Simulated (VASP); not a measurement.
Ni:

```
Ni
1.0
     2.49523    0.00000    0.00000
    -1.24761    2.16093    0.00000
     0.00000    0.00000    4.04227
Ni
2
Direct
  0.33333 0.66667 0.25000
  0.66667 0.33333 0.75000
```

This isn't the form of Ni at room conditions, which is fcc.

```yaml
Program: VASP 6.6.1
Task: relaxation of cell and atoms
Functional: PBE
Potentials_or_basis: VASP PAW PBE potentials, release 64 (Ni)
Cutoff: 600 eV
k_mesh: 17 × 17 × 10
Occupations: fermi-dirac, width 0.005 eV
Spin: no spin polarisation
```

At the start: pressure -0.9 GPa; volume 10.90 Å³/atom.

Question: Where does the relaxation end?

Answer: Over 8 steps the energy falls by 2.4 meV/atom and the volume is 10.85 Å³/atom (-0.5 %); space group P6_3/mmc (No. 194, to 0.1 Å) before and after.

The path:
```tsv
step	energy change (eV)	largest force (eV/Å)	pressure (GPa)	volume (Å³)
1	0.0000	0.0000	-0.86	21.80
2	-0.0037	0.0000	0.76	21.61
3	-0.0039	0.0000	1.27	21.56
4	-0.0045	0.0000	-0.53	21.76
5	-0.0047	0.0000	0.07	21.69
6	-0.0047	0.0000	0.10	21.68
7	-0.0047	0.0000	0.12	21.68
8	-0.0047	0.0000	0.00	21.69
```

Final structure:
```
Ni
1.0
     2.47290    0.00000    0.00000
    -1.23645    2.14159    0.00000
     0.00000    0.00000    4.09639
Ni
2
Direct
  0.33333 0.66667 0.25000
  0.66667 0.33333 0.75000
```

Caveat: the run has no spin polarisation.

Time and hardware: the PBE cell relaxation behind this (2 atoms in its input) needed 5.9 min of wall time on one MPI rank of Intel Xeon 8259CL. The command was `mpirun -np 1 vasp_std > vasp.out`. The host was shared, so the time is rough.
